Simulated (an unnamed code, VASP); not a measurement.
# HfSiO4: VASP beside the unnamed code

```
Hf Si O
1.0
     4.90705    0.00000    0.00000
     0.00000    4.90705    0.00000
     0.00000    0.00000    2.65970
Hf Si O
1 1 4
Direct
  0.50000 0.50000 0.00000
  0.00000 0.00000 0.50000
  0.29731 0.00000 0.00000
  0.70269 0.00000 0.00000
  0.00000 0.29731 0.00000
  0.00000 0.70269 0.00000
```

Alike in both runs: functional PBE; k mesh 4 × 4 × 6; occupations gaussian, width 0.1 eV; no spin polarisation.

The unnamed code relaxed the structure, and its values are those at the end. VASP's run is a single point on that final structure, the one shown.

|  | VASP | unnamed code |
| --- | --- | --- |
| version | VASP 6.6.1 | unnamed code |
| potentials or method | VASP PAW PBE potentials, release 64 (Hf_pv, Si, O) | scalar-relativistic, plane waves, PAW |
| plane-wave cutoff (eV) | 520 | 420 |
| valence electrons in the cell | 38 | 54 |

```csv
,VASP,unnamed code,unnamed code less VASP
gap on the k mesh at the Fermi level (eV),none,none,-
pressure (GPa),-0.4,0.0,+0.44
rms of the force components (eV/Å),0.029,0.000,-0.0285
```

A gap of «none» marks a metal or a gap that the smearing closes. VASP's potentials hold 38 valence electrons a cell and the unnamed code's 54, so a difference there can come from the potentials and not from the codes.

The k mesh is coarse, so the values compare programs but aren't converged. Spin-orbit coupling is off throughout.

Run times:

|  | VASP | unnamed code |
| --- | --- | --- |
| wall time | not given | 41 s |
| run on | 1 core | 1 thread |
| processor | Intel Xeon 8259CL | Intel Xeon Platinum 8259CL (Skylake/Cascade Lake) |
| launch command | `mpirun -np 1 vasp_std > vasp.out` | `dft run input.yaml --threads 1 --pin off --max-ram 2560MiB --backend cpu --events-out ev --progress --plain --runs-dir out` |

Each time is that of a single run on a host shared with other jobs, which can slow it. The unnamed code's time covers its whole relaxation, of 8 steps. The unnamed code was a development build. These times show the scale of the cost.
